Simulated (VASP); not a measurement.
# H3F2 (P1) in VASP: further runs

H3F2 is run at these levels: PBEsol; tasks: single point.

All numbers are computed with VASP 6.6.1; they aren't measurements. Logs are shortened: lines on timing, memory, paths and dates and some standing lists are left out, and cuts for length are marked.

### 1 The cell of the first run

The typed cell holds 5 atoms: a = 5.396 Å, b = 3.198 Å, c = 2.986 Å, α = 60.19°, β = 73.85°, γ = 88.10°.

### 2 Single point, PBEsol

INCAR reads:

```
PREC     = Accurate       # precision mode
ENCUT    = 520            # plane-wave cutoff, eV
EDIFF    = 1E-6           # SCF threshold, eV
ISMEAR   = -1             # smearing method
SIGMA    = 0.05           # smearing width, eV
LREAL    = False          # projectors in reciprocal space
LASPH    = True           # aspherical terms in the spheres
NELM     = 120            # most SCF steps
ALGO     = Normal         # electronic algorithm
ISIF     = 2              # what is computed and relaxed
LWAVE    = False          # write WAVECAR
LCHARG   = True           # write CHGCAR
GGA      = PS             # functional
LELF     = True           # ELF
LVHAR    = True         
NBANDS   = 16             # bands
GGA_COMPAT= False
```

KPOINTS reads:

```
regular mesh
0
Gamma
  3 5 6
```

POSCAR reads:

```
H3F2
1.0
   -2.2143260000      4.3291880000      2.3401770000
    2.1868430000     -0.0100910000      2.3328780000
    2.1264690000      2.0955240000      0.0502830000
H F
3 2
Direct
    0.1739232948      0.4213493058      0.2022588121
    0.3825918420      0.1158950699      0.7054533787
    0.8522496279      0.6965657629      0.7666622683
    0.9875051420      0.0070692793      0.0218446199
    0.4994198306      0.4816387657      0.0098585743
```

Potentials or basis: VASP PAW PBE potentials, release 64 (H, F).

Command:

```
cat potpaw_PBE.64/H/POTCAR potpaw_PBE.64/F/POTCAR > POTCAR
mpirun -np 1 vasp_std > vasp.out
```

OUTCAR:

```text
PREC = Accurate
   ENCUT = 520
   EDIFF = 1E-6
   ISMEAR = -1
   LREAL = False
   LASPH = True
   NELM = 120
   ISIF = 2
   GGA = PS

 ion  position               nearest neighbor table
   1  0.174  0.421  0.202-
   2  0.383  0.116  0.705-
   3  0.852  0.697  0.767-
   4  0.988  0.007  0.022-
   5  0.499  0.482  0.010-

  LATTYP: Found a triclinic cell.
 ALAT       =     2.9859034851
 B/A-ratio  =     1.0402353694
 C/A-ratio  =     1.8058715829
 COS(alpha) =     0.0156191045
 COS(beta)  =     0.2754409258
 COS(gamma) =     0.4495421036

  Lattice vectors:

 A1 = (  -2.1264690000,  -2.0955240000,  -0.0502830000)
 A2 = (   0.0603740000,  -2.1056150000,   2.2825950000)
 A3 = (  -4.3407950000,   2.2336640000,   2.2898940000)

Analysis of symmetry for initial positions (statically):
=====================================================================
 Subroutine PRICEL returns:
 Original cell was already a primitive cell.

 Routine SETGRP: Setting up the symmetry group for a
 triclinic supercell.

 Subroutine GETGRP returns: Found  1 space group operations
 (whereof  1 operations were pure point group operations)
 out of a pool of  2 trial point group operations.

The static configuration has the point symmetry C_1 .

Analysis of symmetry for dynamics (positions and initial velocities):
=====================================================================
 Subroutine PRICEL returns:
 Original cell was already a primitive cell.

 Routine SETGRP: Setting up the symmetry group for a
 triclinic supercell.

 Subroutine GETGRP returns: Found  1 space group operations
 (whereof  1 operations were pure point group operations)
 out of a pool of  2 trial point group operations.

The dynamic configuration has the point symmetry C_1 .

 Subroutine INISYM returns: Found  1 space group operations
 (whereof  1 operations are pure point group operations),
 and found     1 'primitive' translations

----------------------------------------------------------------------------------------

                                     Primitive cell

  volume of cell :      42.6005

  direct lattice vectors                    reciprocal lattice vectors
    -2.214326000  4.329188000  2.340177000    -0.114766440  0.113867918  0.108074759
     2.186843000 -0.010091000  2.332878000     0.110003663 -0.119427125  0.325020905
     2.126469000  2.095524000  0.050283000     0.237628174  0.241390334 -0.221708825

  length of vectors
     5.396437414  3.197609091  2.985903485     0.194466943  0.363321116  0.404834838

  position of ions in fractional coordinates (direct lattice)
     0.173923295  0.421349306  0.202258812
     0.382591842  0.115895070  0.705453379
     0.852249628  0.696565763  0.766662268
     0.987505142  0.007069279  0.021844620
     0.499419831  0.481638766  0.009858574

  ion indices of the primitive-cell ions
   primitive index   ion index
                 1           1
                 2           2
                 3           3
                 4           4
                 5           5

----------------------------------------------------------------------------------------

 KPOINTS: regular mesh

Automatic generation of k-mesh.
 Grid dimensions read from file:
 generate k-points for:    3    5    6

 Generating k-lattice:

  Cartesian coordinates                     Fractional coordinates (reciprocal lattice)
    -0.038255480  0.037955973  0.036024920     0.333333333  0.000000000 -0.000000000
     0.022000733 -0.023885425  0.065004181     0.000000000  0.200000000 -0.000000000
     0.039604696  0.040231722 -0.036951471    -0.000000000  0.000000000  0.166666667

  Length of vectors
     0.064822314  0.072664223  0.067472473

  Shift w.r.t. Gamma in fractional coordinates (k-lattice)
     0.000000000  0.000000000  0.000000000

 Subroutine IBZKPT returns following result:
 ===========================================

 Found     46 irreducible k-points:

 Following reciprocal coordinates:
            Coordinates               Weight
  0.000000  0.000000  0.000000      1.000000
  0.333333  0.000000 -0.000000      2.000000
  0.000000  0.200000 -0.000000      2.000000
  0.333333  0.200000  0.000000      2.000000
 -0.333333  0.200000  0.000000      2.000000
  0.000000  0.400000 -0.000000      2.000000
[... 16 lines left out ...]
 -0.333333 -0.200000  0.166667      2.000000
  0.000000  0.000000  0.333333      2.000000
 [... further k-points ...]
   k-points           NKPTS =     46   k-points in BZ     NKDIM =     46   number of bands    NBANDS=     16
   number of dos      NEDOS =    301   number of ions     NIONS =      5
   total plane-waves  NPLWV =  23040
   dimension x,y,z NGX =    40 NGY =   24 NGZ =   24
   dimension x,y,z NGXF=    80 NGYF=   48 NGZF=   48
   ions per type =               3   2
   NGX,Y,Z   is equivalent  to a cutoff of  12.32, 12.48, 13.36 a.u.
   NGXF,Y,Z  is equivalent  to a cutoff of  24.65, 24.96, 26.72 a.u.
 SYSTEM =  unknown system
   PREC   = accura    normal or accurate (medium, high low for compatibility)
   ISTART =      0    job   : 0-new  1-cont  2-samecut
   ICHARG =      2    charge: 1-file 2-atom 10-const
   ISPIN  =      1    spin polarized calculation?
   LNONCOLLINEAR =      F non collinear calculations
   LSORBIT =      F    spin-orbit coupling
   LASPH  =      T    aspherical Exc in radial PAW
   ENCUT  =  520.0 eV  38.22 Ry    6.18 a.u.  10.03  5.95  5.55*2*pi/ulx,y,z
   NELM   =    120;   NELMIN=  2; NELMDL= -5     # of ELM steps
   EDIFF  = 0.1E-05   stopping-criterion for ELM
   LREAL  =      F    real-space projection
   EDIFFG = 0.1E-04   stopping-criterion for IOM
   NSW    =      0    number of steps for IOM
   IBRION =     -1    ionic relax: 0-MD 1-quasi-New 2-CG
   NFREE  =      0    steps in history (QN), initial steepest desc. (CG)
   ISIF   =      2    stress and relaxation
   ISYM   =      2    0-nonsym 1-usesym 2-fastsym
   POTIM  = 0.5000    time-step for ionic-motion
   TEBEG  =    0.0;   TEEND  =   0.0 temperature during run
   PSTRESS=    0.0 pullay stress
   NELECT =      17.0000    total number of electrons
   NUPDOWN=      -1.0000    fix difference up-down
   EMIN   =  10.00;   EMAX   =-10.00  energy-range for DOS
   EFERMI =   0.00;   METHOD = LEGACY
   ISMEAR =    -1;   SIGMA  =   0.05  broadening in eV -4-tet -1-fermi 0-gaus
   EFERMI_NEDOS =   21; number of points for ismear=-14 and -15
   IALGO  =     38    algorithm
   IMIX   =      4    mixing-type and parameters
     AMIX     =   0.40;   BMIX     =  1.00
     AMIX_MAG =   1.60;   BMIX_MAG =  1.00
  volume/ion in A,a.u.               =       8.52        57.50
  Fermi-wavevector in a.u.,A,eV,Ry     =   1.205275  2.277640 19.765022  1.452688
  Thomas-Fermi vector in A             =   2.340976
   LORBIT       =      0    0 simple, 1 ext, 2 COOP (PROOUT), +10 PAW based schemes
   GGA     = PS    functional components
   LHFCALC =     F    Hartree Fock is set to
   AEXX    =    0.0000 exact exchange contribution
   IVDW    =     0    specifies the selected vdW correction
   LEPSILON=     F    determine dielectric tensor
   LRPA    =     F    only Hartree local field effects (RPA)
 non-spin polarized calculation
  energy-cutoff  :      520.00
  volume of cell :       42.60
 maximum number of plane-waves:      1161
   NGX = 19   NGY = 11   NGZ = 11

 number of electron      17.0000006 magnetization

 Free energy of the ion-electron system (eV)
  ---------------------------------------------------
  ext. energy  EPLUGINS =         0.00000000
  ---------------------------------------------------
  free energy    TOTEN  =       -12.86168238 eV

  energy without entropy =      -12.85096821  energy(sigma->0) =      -12.85632530

 E-fermi :  -0.3854     XC(G=0):  -8.9270

 val. band max:       -0.3951759385   @ k =   0.3333   0.4000  -0.0000
 cond. band min:      -0.3475296757   @ k =   0.3333   0.0000   0.3333
 fundamental gap:      0.0476462628
 Fermi energy:        -0.3853590099

 k-point     1 :       0.0000    0.0000    0.0000
  band No.  band energies     occupation
      1     -24.2921      2.00000
      2     -23.8122      2.00000
      3      -8.2020      2.00000
      4      -5.0373      2.00000
      5      -4.9549      2.00000
      6      -4.8238      2.00000
[... 8 lines left out ...]
     15      15.5255      0.00000
     16      16.3331      0.00000

 k-point     2 :       0.3333    0.0000   -0.0000
  band No.  band energies     occupation
      1     -24.2245      2.00000
      2     -23.8869      2.00000
      3      -7.8689      2.00000
      4      -6.0271      2.00000
      5      -5.0019      2.00000
      6      -4.8335      2.00000
[... 8 lines left out ...]
     15      16.1707      0.00000
     16      16.3805      0.00000

 k-point     3 :       0.0000    0.2000   -0.0000
  band No.  band energies     occupation
      1     -24.1897      2.00000
      2     -23.7626      2.00000
      3      -7.8940      2.00000
      4      -6.1079      2.00000
      5      -5.7774      2.00000
      6      -4.9249      2.00000
[... 8 lines left out ...]
     15      16.0552      0.00000
     16      16.8271      0.00000

 k-point     4 :       0.3333    0.2000    0.0000
  band No.  band energies     occupation
      1     -24.1291      2.00000
      2     -23.8285      2.00000
      3      -7.7192      2.00000
      4      -6.5018      2.00000
      5      -5.7138      2.00000
      6      -4.9664      2.00000
[... 8 lines left out ...]
     15      15.1187      0.00000
     16      16.1975      0.00000
[... 324 lines left out ...]
 k-point    22 :       0.3333   -0.2000    0.1667
  band No.  band energies     occupation
      1     -24.0480      2.00000
      2     -23.6935      2.00000
      3      -7.7191      2.00000
      4      -6.7801      2.00000
      5      -5.9954      2.00000
      6      -5.2474      2.00000
[... 8 lines left out ...]
     15      14.5903      0.00000
     16      16.5759      0.00000

 k-point    23 :      -0.3333   -0.2000    0.1667
  band No.  band energies     occupation
      1     -24.0169      2.00000
      2     -23.7269      2.00000
      3      -7.7809      2.00000
      4      -6.9367      2.00000
      5      -5.6719      2.00000
      6      -5.3379      2.00000
[... 8 lines left out ...]
     15      14.8553      0.00000
     16      16.0783      0.00000

 k-point    24 :       0.0000    0.0000    0.3333
  band No.  band energies     occupation
      1     -24.0035      2.00000
      2     -23.6528      2.00000
      3      -7.7324      2.00000
      4      -7.0649      2.00000
      5      -5.9462      2.00000
      6      -5.2818      2.00000
[... 8 lines left out ...]
     15      14.0835      0.00000
     16      16.1623      0.00000

 [... further k-points ...]
[... 5 lines left out ...]
  --------------------------------------------------------------------------------------
  -------------------------------------------------------------------------------------
  Total       -4.5190574     -4.8866680     -5.5681877     -0.3665512     -0.5132512      0.7795772
  in kB     -169.9587830   -183.7843737   -209.4158826    -13.7857496    -19.3030394     29.3193877
  external PRESSURE =    -187.7196798 kB  Pullay stress =       0.0000000 kB

 VOLUME and BASIS-vectors are now :
 -----------------------------------------------------------------------------
  energy-cutoff  :      520.00
  volume of cell :       42.60
      direct lattice vectors                 reciprocal lattice vectors
    -2.214326000  4.329188000  2.340177000    -0.114766440  0.113867918  0.108074759
     2.186843000 -0.010091000  2.332878000     0.110003663 -0.119427125  0.325020905
     2.126469000  2.095524000  0.050283000     0.237628174  0.241390334 -0.221708825

 POSITION                                       TOTAL-FORCE (eV/Angst)
 -----------------------------------------------------------------------------------
      0.96640      1.17253      1.40014        -0.424782      0.465384      0.437651
      0.90639      3.13344      1.20117        -0.400731     -0.462272      0.427192
      1.26641      5.28908      3.65797         0.256957     -0.184851      0.324191
     -2.12475      4.32080      2.32853        -0.319670      0.128395     -0.669375
     -0.03165      2.17788      2.29283         0.888226      0.053344     -0.519658
 -----------------------------------------------------------------------------------
    total drift:                               -0.000469      0.000226      0.000544

  FREE ENERGIE OF THE ION-ELECTRON SYSTEM (eV)
  ---------------------------------------------------
  free  energy   TOTEN  =       -12.8616823839 eV

  energy  without entropy=      -12.8509682078  energy(sigma->0) =      -12.85632530
```

It took 18 s on 1 thread of Intel Xeon (Emerald Rapids), shared host; peak memory 0.16 GiB.

Results:

```
Free energy            : -12.8617 eV
Pressure               : -18.8 GPa
Largest force          : 1.030 eV/Å
Band gap on the k mesh : zero (an odd number of electrons rules out a gap without spin polarisation)
```

Forces in eV/Å, atoms in the order of the input:
```
H   -0.425  0.465  0.438
H   -0.401 -0.462  0.427
H    0.257 -0.185  0.324
F   -0.320  0.128 -0.669
F    0.888  0.053 -0.520
```

Caveat: the k points lie up to 0.44 Å⁻¹ apart, too coarse for converged energies and pressures of a metal; the nearest neighbours stand farther apart than a usual bond; the PAW data sets were made with another functional, which shifts forces and pressure a little; an odd number of electrons without spin polarisation forces a metal; a magnetic or distorted state may lie lower.

(Continued in part 2 of 2.)

The gap in the log of VASP goes by the Fermi energy; the results here count the filled bands.